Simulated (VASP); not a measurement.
Set up this calculation in VASP 6.6.1, as the native input.

```yaml
Task: single point
Functional: PBE
Potentials_or_basis: VASP PAW PBE potentials, release 64 (W_sv, S)
Cutoff: 520 eV
k_mesh: 10 × 10 × 1
Occupations: gaussian, width 0.015 eV
Spin: no spin polarisation
Dipole_correction: no
Further_INCAR_settings: ALGO = Normal; EDIFF = 1e-07; NBANDS = 49
```

The structure of WS2 lies in POSCAR:

```
WS2
1.0
    3.1829541699      0.0000000000      0.0000000000
   -1.5914770850      2.7565191702      0.0000000000
    0.0000000000      0.0000000000     28.5322178600
W S
3 6
Direct
    0.6666666667      0.3333333333      0.4343616800
    0.6666666667      0.3333333333      0.8855337800
    0.0000000000      0.0000000000      0.6592864300
    0.6666666667      0.3333333333      0.6046252100
    0.0000000000      0.0000000000      0.3797102500
    0.0000000000      0.0000000000      0.8308482800
    0.6666666667      0.3333333333      0.7139522100
    0.0000000000      0.0000000000      0.4890304200
    0.0000000000      0.0000000000      0.9401857300
```

These files were run (other wordings do the same):

INCAR

```
SYSTEM = WS2
  PREC = Accurate
  ENCUT = 520
  EDIFF = 1E-7
  ISMEAR = 0
  SIGMA = 0.015
  LREAL = .False.
  LASPH = .True.
  NELM = 60
  ALGO = Normal
  ISIF = 2
  LWAVE = .False.
  LCHARG = .True.
  GGA = PE
  LELF = .True.
  LVHAR = .True.
  NBANDS = 49
```

KPOINTS

```
regular mesh
0
Gamma
  10 10 1
  0 0 0
```

Potentials or basis: VASP PAW PBE potentials, release 64 (W_sv, S).

The run is started by

```console
$ cat potpaw_PBE.64/W_sv/POTCAR potpaw_PBE.64/S/POTCAR > POTCAR
$ mpirun -np 1 vasp_std > vasp.out
```

It gave:

The largest force is 0.268 eV/Å. The band gap on the k mesh is 1.48 eV (least direct gap 2.11 eV).

Caveat: there is no dipole correction, which matters where the two faces differ; spin-orbit coupling is left out, which moves the levels of the heavy elements.

Run time: 3.5 min on 1 thread of Intel(R) Xeon(R) 6975P-C (Granite Rapids), with other jobs on the host, peak memory 0.39 GiB.
